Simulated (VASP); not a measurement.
WS2: single point with r2SCAN

The system is WS2, a slab with vacuum.

```
W S
1.0
     3.18141    0.00000    0.00000
    -1.59071    2.75518    0.00000
     0.00000    0.00000   23.68815
W S
2 4
Direct
  0.34255 0.67127 0.63703
  0.66667 0.33333 0.36206
  0.33333 0.66667 0.29624
  0.66667 0.33333 0.57210
  0.33333 0.66667 0.42790
  0.66667 0.33333 0.70376
```

This cell differs from its parent crystal: atom 1 (W) moved -0.033 Å towards its neighbour atom 6 (S) at 2.409 Å.

```
Program             : VASP 6.6.1
Task                : single point
Functional          : r2SCAN
Potentials or basis : VASP PAW PBE potentials, release 64 (W_sv, S)
Cutoff              : 520 eV
k mesh              : 12 × 12 × 2
Occupations         : gaussian, width 0.05 eV
Spin                : no spin polarisation
```

```
Largest force          : 0.911 eV/Å
Band gap on the k mesh : 1.57 eV (least direct gap 1.90 eV)
```

Forces on the atoms (eV/Å):
```
W   -0.481 -0.277  0.722
W    0.000  0.000 -0.002
S    0.000  0.000 -0.021
S    0.251  0.145 -0.397
S    0.000  0.000  0.021
S    0.230  0.133 -0.324
```

Levels at points of the mesh, in eV from the valence-band top:
```tsv
k point	band 24	band 25	band 26	band 27	band 28	band 29
(0.00, 0.00, 0.00)	-1.98	-0.51	0.00	2.58	2.74	2.74
(0.50, 0.00, 0.00)	-1.75	-1.33	-1.26	2.67	2.69	3.09
(0.00, 0.50, 0.00)	-1.75	-1.35	-1.30	2.65	2.67	3.09
(0.00, 0.00, 0.50)	-1.98	-0.51	0.00	2.58	2.74	2.74
(0.50, 0.00, 0.50)	-1.75	-1.33	-1.26	2.67	2.69	3.09
(0.00, 0.50, 0.50)	-1.75	-1.35	-1.30	2.65	2.67	3.09
```

It took 60 min on 1 thread of Oxide Virtual Turin-like Processor (shared host), peak memory 0.67 GiB.

Caveat: the cell differs from its parent crystal (atom 1 (W) moved -0.033 Å towards its neighbour atom 6 (S) at 2.409 Å); there is no dipole correction, which matters where the two faces differ; the PAW data sets were made with another functional, which shifts forces and pressure a little; spin-orbit coupling is left out, which moves the levels of the heavy elements.
